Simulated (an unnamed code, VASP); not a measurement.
# Two plane-wave programs on Zr2Si4GePd

```
CELL_PARAMETERS angstrom
3.65445 0.00000 0.00000
0.00000 3.87562 0.00000
0.00000 0.00000 19.54321
ATOMIC_POSITIONS crystal
Zr 0.50000 0.00000 0.15903
Zr 0.00000 0.50000 0.84097
Zr 0.00000 0.00000 0.68704
Zr 0.50000 0.50000 0.31296
Si 0.00000 0.00000 0.00388
Si 0.50000 0.50000 0.99612
Si 0.00000 0.50000 0.20113
Si 0.50000 0.00000 0.79887
Si 0.50000 0.00000 0.52114
Si 0.00000 0.50000 0.47886
Si 0.00000 0.00000 0.26802
Si 0.50000 0.50000 0.73198
Ge 0.00000 0.00000 0.39296
Ge 0.50000 0.50000 0.60704
Pd 0.50000 0.00000 0.92048
Pd 0.00000 0.50000 0.07952
```

Alike in both runs: functional PBE; k mesh 8 × 8 × 2; occupations gaussian, width 0.1 eV; no spin polarisation.

The unnamed code relaxed the structure, and its values are those at the end. VASP's run is a single point on that final structure, the one shown.

|  | VASP | unnamed code |
| --- | --- | --- |
| version | VASP 6.6.1 | unnamed code |
| potentials or method | VASP PAW PBE potentials, release 64 (Zr_sv, Si, Ge_d, Pd) | scalar-relativistic, plane waves, PAW |
| plane-wave cutoff (eV) | 520 | 420 |
| valence electrons in the cell | 128 | 144 |

```tsv
	VASP	unnamed code	unnamed code less VASP
gap on the k mesh at the Fermi level (eV)	none	none	-
pressure (GPa)	0.0	0.0	0.00
rms of the force components (eV/Å)	0.004	0.001	-0.0029
```

A gap of «none» marks a metal or a gap that the smearing closes. With one functional, cell and mesh, what is left measures potentials, basis and numerics. VASP's potentials hold 128 valence electrons a cell and the unnamed code's 144, so a difference there can come from the potentials and not from the codes.

Run times:

|  | unnamed code | VASP |
| --- | --- | --- |
| wall time | 118 s | not given |
| run on | 4 threads | 1 core |
| processor | Intel Xeon Platinum 8259CL (Skylake/Cascade Lake) | AMD EPYC 9R45 (Zen 5) |
| launch command | `dft run input.yaml --threads 4 --pin off --max-ram 10240MiB --backend cpu --events-out ev --progress --plain --runs-dir out` | `mpirun -np 1 vasp_std > vasp.out` |

Each time is that of a single run on a host shared with other jobs, which can slow it. The unnamed code's time covers its whole relaxation, of 4 steps. The unnamed code was a development build. These times show the scale of the cost.
